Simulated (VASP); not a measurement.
# RaTe (P6_3/mmc) in VASP: further runs, part 2 of 2

VASP 6.6.1. The steps go on from the part before.

## Step 5: Single point, PBEsol (57.16 Å³/atom)

This run uses another cell than the first one, of 57.16 Å³/atom.

INCAR

```
SYSTEM = RaTe
PREC = Accurate
ENCUT = 520
EDIFF = 1E-6
ISMEAR = 0
SIGMA = 0.05
LREAL = .FALSE.
LASPH = .TRUE.
NELM = 100
ALGO = Normal
ISIF = 2
LWAVE = .FALSE.
LCHARG = .FALSE.
GGA = PS
NBANDS = 24
```

KPOINTS

```
Automatic mesh
0
G
  4 4 4
  0 0 0
```

POSCAR

```
RaTe
1.0
    5.3545581584      0.0000000000      0.0000000000
   -2.6772790792      4.6371833912      0.0000000000
    0.0000000000      0.0000000000      9.2081420909
Ra Te
2 2
Direct
    0.0000000000      0.0000000000      0.0000000000
    0.0000000000      0.0000000000      0.5000000000
    0.3333333333      0.6666666667      0.2500000000
    0.6666666667      0.3333333333      0.7500000000
```

Potentials or basis: VASP PAW PBE potentials, release 64 (Ra_sv, Te).

Run with:

```bash
$ cat potpaw_PBE.64/Ra_sv/POTCAR potpaw_PBE.64/Te/POTCAR > POTCAR
$ mpirun -np 1 vasp_std > vasp.out
```

OUTCAR:

```text
SYSTEM = RaTe
   PREC = Accurate
   ENCUT = 520
   EDIFF = 1E-6
   ISMEAR = 0
   LREAL = .FALSE.
   LASPH = .TRUE.
   NELM = 100
   ISIF = 2
   GGA = PS

 ion  position               nearest neighbor table
   1  0.000  0.000  0.000-
   2  0.000  0.000  0.500-
   3  0.333  0.667  0.250-
   4  0.667  0.333  0.750-

  LATTYP: Found a hexagonal cell.
 ALAT       =     5.3545581584
 C/A-ratio  =     1.7196828979

  Lattice vectors:

 A1 = (   5.3545581584,   0.0000000000,   0.0000000000)
 A2 = (  -2.6772790792,   4.6371833912,   0.0000000000)
 A3 = (   0.0000000000,   0.0000000000,   9.2081420909)

Analysis of symmetry for initial positions (statically):
=====================================================================
 Subroutine PRICEL returns:
 Original cell was already a primitive cell.

 Routine SETGRP: Setting up the symmetry group for a
 hexagonal supercell.

 Subroutine GETGRP returns: Found 24 space group operations
 (whereof 12 operations were pure point group operations)
 out of a pool of 24 trial point group operations.

The static configuration has the point symmetry D_3d.
 The point group associated with its full space group is D_6h.

Analysis of symmetry for dynamics (positions and initial velocities):
=====================================================================
 Subroutine PRICEL returns:
 Original cell was already a primitive cell.

 Routine SETGRP: Setting up the symmetry group for a
 hexagonal supercell.

 Subroutine GETGRP returns: Found 24 space group operations
 (whereof 12 operations were pure point group operations)
 out of a pool of 24 trial point group operations.

The dynamic configuration has the point symmetry D_3d.
 The point group associated with its full space group is D_6h.

 Subroutine INISYM returns: Found 24 space group operations
 (whereof 12 operations are pure point group operations),
 and found     1 'primitive' translations

----------------------------------------------------------------------------------------

                                     Primitive cell

  volume of cell :     228.6388

  direct lattice vectors                    reciprocal lattice vectors
     5.354558158  0.000000000  0.000000000     0.186756773  0.107824073  0.000000000
    -2.677279079  4.637183391  0.000000000     0.000000000  0.215648146  0.000000000
     0.000000000  0.000000000  9.208142091     0.000000000  0.000000000  0.108599541

  length of vectors
     5.354558158  5.354558158  9.208142091     0.215648146  0.215648146  0.108599541

  position of ions in fractional coordinates (direct lattice)
     0.000000000  0.000000000  0.000000000
     0.000000000  0.000000000  0.500000000
     0.333333333  0.666666667  0.250000000
     0.666666667  0.333333333  0.750000000

  ion indices of the primitive-cell ions
   primitive index   ion index
                 1           1
                 2           2
                 3           3
                 4           4

----------------------------------------------------------------------------------------

 KPOINTS: Automatic mesh

Automatic generation of k-mesh.
 Grid dimensions read from file:
 generate k-points for:    4    4    4

 Generating k-lattice:

  Cartesian coordinates                     Fractional coordinates (reciprocal lattice)
     0.046689193  0.026956018  0.000000000     0.250000000  0.000000000  0.000000000
     0.000000000  0.053912036  0.000000000     0.000000000  0.250000000  0.000000000
     0.000000000  0.000000000  0.027149885     0.000000000  0.000000000  0.250000000

  Length of vectors
     0.053912036  0.053912036  0.027149885

  Shift w.r.t. Gamma in fractional coordinates (k-lattice)
     0.000000000  0.000000000  0.000000000

 Subroutine IBZKPT returns following result:
 ===========================================

 Found     12 irreducible k-points:

 Following reciprocal coordinates:
            Coordinates               Weight
  0.000000  0.000000  0.000000      1.000000
  0.250000  0.000000  0.000000      6.000000
  0.500000  0.000000  0.000000      3.000000
  0.250000  0.250000  0.000000      6.000000
  0.000000  0.000000  0.250000      2.000000
  0.250000  0.000000  0.250000     12.000000
  0.500000  0.000000  0.250000      6.000000
  0.250000  0.250000  0.250000     12.000000
  0.000000  0.000000  0.500000      1.000000
  0.250000  0.000000  0.500000      6.000000
  0.500000  0.000000  0.500000      3.000000
  0.250000  0.250000  0.500000      6.000000
   k-points           NKPTS =     12   k-points in BZ     NKDIM =     12   number of bands    NBANDS=     24
   number of dos      NEDOS =    301   number of ions     NIONS =      4
   total plane-waves  NPLWV = 112000
   dimension x,y,z NGX =    40 NGY =   40 NGZ =   70
   dimension x,y,z NGXF=    80 NGYF=   80 NGZF=  140
   ions per type =               2   2
   NGX,Y,Z   is equivalent  to a cutoff of  12.42, 12.42, 12.64 a.u.
   NGXF,Y,Z  is equivalent  to a cutoff of  24.84, 24.84, 25.28 a.u.
 SYSTEM =  RaTe
   PREC   = accura    normal or accurate (medium, high low for compatibility)
   ISTART =      0    job   : 0-new  1-cont  2-samecut
   ICHARG =      2    charge: 1-file 2-atom 10-const
   ISPIN  =      1    spin polarized calculation?
   LNONCOLLINEAR =      F non collinear calculations
   LSORBIT =      F    spin-orbit coupling
   LASPH  =      T    aspherical Exc in radial PAW
   ENCUT  =  520.0 eV  38.22 Ry    6.18 a.u.   9.96  9.96 17.12*2*pi/ulx,y,z
   NELM   =    100;   NELMIN=  2; NELMDL= -5     # of ELM steps
   EDIFF  = 0.1E-05   stopping-criterion for ELM
   LREAL  =      F    real-space projection
   EDIFFG = 0.1E-04   stopping-criterion for IOM
   NSW    =      0    number of steps for IOM
   IBRION =     -1    ionic relax: 0-MD 1-quasi-New 2-CG
   NFREE  =      0    steps in history (QN), initial steepest desc. (CG)
   ISIF   =      2    stress and relaxation
   ISYM   =      2    0-nonsym 1-usesym 2-fastsym
   POTIM  = 0.5000    time-step for ionic-motion
   TEBEG  =    0.0;   TEEND  =   0.0 temperature during run
   PSTRESS=    0.0 pullay stress
   NELECT =      32.0000    total number of electrons
   NUPDOWN=      -1.0000    fix difference up-down
   EMIN   =  10.00;   EMAX   =-10.00  energy-range for DOS
[... 5 lines left out ...]
     AMIX     =   0.40;   BMIX     =  1.00
     AMIX_MAG =   1.60;   BMIX_MAG =  1.00
  volume/ion in A,a.u.               =      57.16       385.73
  Fermi-wavevector in a.u.,A,eV,Ry     =   0.849979  1.606227  9.829723  0.722464
  Thomas-Fermi vector in A             =   1.965884
   LORBIT       =      0    0 simple, 1 ext, 2 COOP (PROOUT), +10 PAW based schemes
   GGA     = PS    functional components
   LHFCALC =     F    Hartree Fock is set to
   AEXX    =    0.0000 exact exchange contribution
   IVDW    =     0    specifies the selected vdW correction
   LEPSILON=     F    determine dielectric tensor
   LRPA    =     F    only Hartree local field effects (RPA)
 non-spin polarized calculation
 Gauss-broadening in eV      SIGMA  =   0.05
  energy-cutoff  :      520.00
  volume of cell :      228.64
 maximum number of plane-waves:      6172
 NGX is ok and might be reduce to    40
   NGX = 19   NGY = 19   NGZ = 35

 number of electron      31.9999998 magnetization

 Free energy of the ion-electron system (eV)
  ---------------------------------------------------
  ext. energy  EPLUGINS =         0.00000000
  ---------------------------------------------------
  free energy    TOTEN  =       -15.87194003 eV

  energy without entropy =      -15.87194003  energy(sigma->0) =      -15.87194003

 E-fermi :   1.7679     XC(G=0):  -7.5581

 val. band max:        1.4433455841   @ k =   0.0000   0.0000   0.0000
 cond. band min:       3.0094518674   @ k =   0.0000   0.0000   0.0000
 fundamental gap:      1.5661062832
 Fermi energy:         1.7678647758

 k-point     1 :       0.0000    0.0000    0.0000
  band No.  band energies     occupation
      1     -28.1109      2.00000
      2     -28.1025      2.00000
      3     -10.0758      2.00000
      4      -9.7252      2.00000
      5      -9.7252      2.00000
      6      -9.6872      2.00000
[... 16 lines left out ...]
     23       5.3171      0.00000
     24       6.6231      0.00000
[... 274 lines left out ...]
      2     -28.1048      2.00000
      3      -9.8550      2.00000
      4      -9.8550      2.00000
      5      -9.7844      2.00000
      6      -9.7844      2.00000
[... 16 lines left out ...]
     23       6.4997      0.00000
     24       6.4997      0.00000

------------------------ aborting loop because EDIFF is reached ----------------------------------------

  FORCE on cell =-STRESS in cart. coord.  units (eV):
  Direction    XX          YY          ZZ          XY          YZ          ZX
  --------------------------------------------------------------------------------------
  -------------------------------------------------------------------------------------
  Total       -5.5786163     -5.5786163     -5.3924810      0.0000000      0.0000000     -0.0000000
  in kB      -39.0919330    -39.0919330    -37.7875977      0.0000000      0.0000000     -0.0000000
  external PRESSURE =     -38.6571546 kB  Pullay stress =       0.0000000 kB

 VOLUME and BASIS-vectors are now :
 -----------------------------------------------------------------------------
  energy-cutoff  :      520.00
  volume of cell :      228.64
      direct lattice vectors                 reciprocal lattice vectors
     5.354558158  0.000000000  0.000000000     0.186756773  0.107824073  0.000000000
    -2.677279079  4.637183391  0.000000000     0.000000000  0.215648146  0.000000000
     0.000000000  0.000000000  9.208142091     0.000000000  0.000000000  0.108599541

 POSITION                                       TOTAL-FORCE (eV/Angst)
 -----------------------------------------------------------------------------------
      0.00000      0.00000      0.00000         0.000000      0.000000      0.000000
      0.00000      0.00000      4.60407         0.000000      0.000000      0.000000
     -0.00000      3.09146      2.30204        -0.000000      0.000000      0.000000
      2.67728      1.54573      6.90611         0.000000     -0.000000     -0.000000
 -----------------------------------------------------------------------------------
    total drift:                                0.000000     -0.000000     -0.000000

  FREE ENERGIE OF THE ION-ELECTRON SYSTEM (eV)
  ---------------------------------------------------
  free  energy   TOTEN  =       -15.8719400311 eV

  energy  without entropy=      -15.8719400311  energy(sigma->0) =      -15.87194003
```

It took 46 s on 1 thread of AMD EPYC 9R45 (Zen 5), shared host; peak memory 0.33 GiB.

Results:

```
Free energy            : -15.8719 eV
Pressure               : -3.9 GPa
Band gap on the k mesh : 1.57 eV
```

Caveat: the cell stands under tension; the PAW data sets were made with another functional, which shifts forces and pressure a little; spin-orbit coupling is left out, which moves the levels of the heavy elements. A k mesh can miss the band edges.

## Step 6: Summary

| task | cell | k mesh | cutoff (eV) | gap on the mesh (eV) | pressure (GPa) |
| --- | --- | --- | --- | --- | --- |
| single point | a = 5.796, b = 5.796, c = 8.079 Å, angles 90.0, 90.0, 120.0°, 4 atoms | 4 × 4 × 4 | 520 | 0.65 | -4.0 |
| single point | a = 4.942, b = 4.942, c = 8.686 Å, angles 90.0, 90.0, 120.0°, 4 atoms | 6 × 6 × 4 | 520 | 1.82 | 0.0 |
| relaxation of shape and atoms at fixed volume | relaxed from a = 4.942, b = 4.942, c = 8.686 Å, angles 90.0, 90.0, 120.0°, 4 atoms | 6 × 6 × 4 | 600 | 1.82 | 0.0 |
| single point | a = 5.355, b = 5.355, c = 9.208 Å, angles 90.0, 90.0, 120.0°, 4 atoms | 4 × 4 × 4 | 520 | 1.57 | -3.9 |

Alike in all rows: level PBEsol; potentials or basis VASP PAW PBE potentials, release 64 (Ra_sv, Te); no spin polarisation; smearing gaussian 0.05 eV.

Caveats: the PAW data sets were made with another functional, which shifts forces and pressure a little; spin-orbit coupling is left out, which moves the levels of the heavy elements; the stress differs along the axes, from -6 to 0 GPa (at least some runs); the cell stands under tension (at least some runs).

Absolute energies hang on the potentials; compare differences alone.
